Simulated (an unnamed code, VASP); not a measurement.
TaN: VASP beside the unnamed code

```
Ta N
1.0
     0.00000    2.17900    2.17900
     2.17900    0.00000    2.17900
     2.17900    2.17900    0.00000
Ta N
1 1
Direct
  0.50000 0.50000 0.50000
  0.00000 0.00000 0.00000
```

Alike in both runs: task relaxation of cell and atoms; functional r2SCAN; dispersion D4; k mesh 10 × 10 × 10; occupations fermi-dirac, width 0.05 eV; no spin polarisation.

|  | VASP | unnamed code |
| --- | --- | --- |
| version | VASP 6.6.1 | unnamed code |
| potentials or method | VASP PAW PBE potentials, release 64 (Ta_pv, N) | unnamed-code PAW |
| plane-wave cutoff (eV) | 600 | 500 |
| valence electrons in the cell | 16 | 18 |

|  | VASP | unnamed code | unnamed code less VASP |
| --- | --- | --- | --- |
| gap on the k mesh at the Fermi level, each at its own relaxed structure (eV) | none | none | - |
| relaxed volume (Å³/atom) | 10.62 | 10.56 | -0.059 |
| relaxed length of the cell vector where the two differ most in proportion (Å) | 3.109 | 3.103 | -0.0058 |

VASP's potentials were made for PBE, not for r2SCAN. A gap of «none» marks a metal or a gap that the smearing closes. VASP's potentials hold 16 valence electrons a cell and the unnamed code's 18, so a difference there can come from the potentials and not from the codes.

Neither program's run includes spin-orbit coupling. Noted on the unnamed code's run: the plane-wave basis is chosen anew once the cell has moved, so the energies of steps on either side of that aren't comparable.

How long it took:

|  | VASP | unnamed code |
| --- | --- | --- |
| wall time | not given | 6.6 s |
| run on | 1 core | 2 threads |
| processor | Intel Xeon Platinum 8488C (Sapphire Rapids) | Arm Neoverse V2 |
| launch command | `mpirun -np 1 vasp_std > vasp.out` | `dft run input.yaml --threads 2 --pin off --max-ram 5632MiB --backend cpu --events-out ev --progress --plain --runs-dir out` |

Each time is that of a single run on a host shared with other jobs, which can slow it. The unnamed code's time covers its whole relaxation, of 5 steps. The unnamed code was a development build. These times show the scale of the cost.
